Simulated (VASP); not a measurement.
Runs of VASP 6.6.1 on Se. The structure is trigonal, space group P3_121 (No. 152). The conventional cell has a = 4.520 Å, b = 4.520 Å, c = 5.045 Å, α = 90.00°, β = 90.00°, γ = 120.00°. Within 3.2 Å of Se (site symmetry 2) lie 2 Se at 2.40 Å. 

```tsv
smearing	gap on the mesh (eV)	pressure (GPa)	largest force (eV/Å)
fermi-dirac 1 eV	(b)	(a)	1.31
gaussian 1 eV	1.15	0.6	0.10
fermi-dirac 0.01 eV	1.13	0.1	0.02
fermi-dirac 0.2 eV	1.13	0.1	0.03
fermi-dirac 0.6 eV	1.17	2.0	0.44
methfessel-paxton 0.01 eV	1.13	0.1	0.02
fermi-dirac 0.03 eV	1.13	0.1	0.02
```

Alike in all rows: task single point; level PBE; potentials or basis VASP PAW PBE potentials, release 64 (Se); no spin polarisation; cell as given; k mesh 8 × 8 × 6; cutoff (eV) 500.

Estimate the missing entries.

(a) 5.8; (b) 1.19.

Caveats: so wide a smearing shifts energies and pressures (at least some runs); the cell stands under pressure (at least some runs); forces of over 1 eV/Å act on the atoms, so gaps and moduli don't describe the material at rest (at least some runs).

A k mesh can miss the band edges, and the runs leave out spin-orbit coupling on Se.

Run times: 7 timed runs behind this (PBE single point; inputs of 3 atoms) took 31 to 61 s of wall time each (median 53 s), on one MPI rank of Intel Xeon (Emerald Rapids) or Intel Xeon 8481C. Launch command: `mpirun -np 1 vasp_std > vasp.out`. The hosts were shared with other jobs, which can slow a run.
